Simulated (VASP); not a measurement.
Ni: single point with RPBE

Ni:

```xyz
2
Lattice="2.4727 0.0000 0.0000 -1.2364 2.1415 0.0000 0.0000 0.0000 4.0647" Properties=species:S:1:pos:R:3 pbc="T T T"
Ni    0.0000    1.4276    1.0162
Ni    1.2364    0.7138    3.0485
```

This cell differs from its parent crystal: volume scaled by 0.96.

```
Program             : VASP 6.6.1
Task                : single point
Functional          : RPBE
Potentials or basis : VASP PAW PBE potentials, release 64 (Ni)
Cutoff              : 520 eV
k mesh              : 16 × 16 × 9
Occupations         : fermi-dirac, width 0.1 eV
Spin                : no spin polarisation
```

```json
{
  "Pressure": "8.4 GPa",
  "Band gap on the k mesh": "zero (band 10 reaches 9.62 eV, above the bottom of band 11 at 9.13 eV)"
}
```

Stress tensor (GPa, compression positive):
```
8.39 0.00 0.00
0.00 8.39 0.00
0.00 0.00 8.31
```

Levels at points of the mesh, in eV from the Fermi level:
```csv
k point,band 6,band 7,band 8,band 9,band 10,band 11,band 12,band 13,band 14,band 15
"(0.00, 0.00, 0.00)",-1.56,-1.56,-1.14,-1.14,-0.27,-0.17,-0.17,6.04,22.77,24.97
"(0.50, 0.00, 0.00)",-1.85,-1.54,-0.04,0.01,0.08,1.58,3.44,9.60,10.17,12.67
```

Run time: 19 s on 1 thread of AMD EPYC 9R45 96-Core Processor (Zen 5) (shared host), peak memory 0.13 GiB.

Caveat: the PAW data sets were made with another functional, which shifts forces and pressure a little; the run has no spin polarisation. Spin polarisation is off, so any magnetic state and its effect on volume and gap are missing.
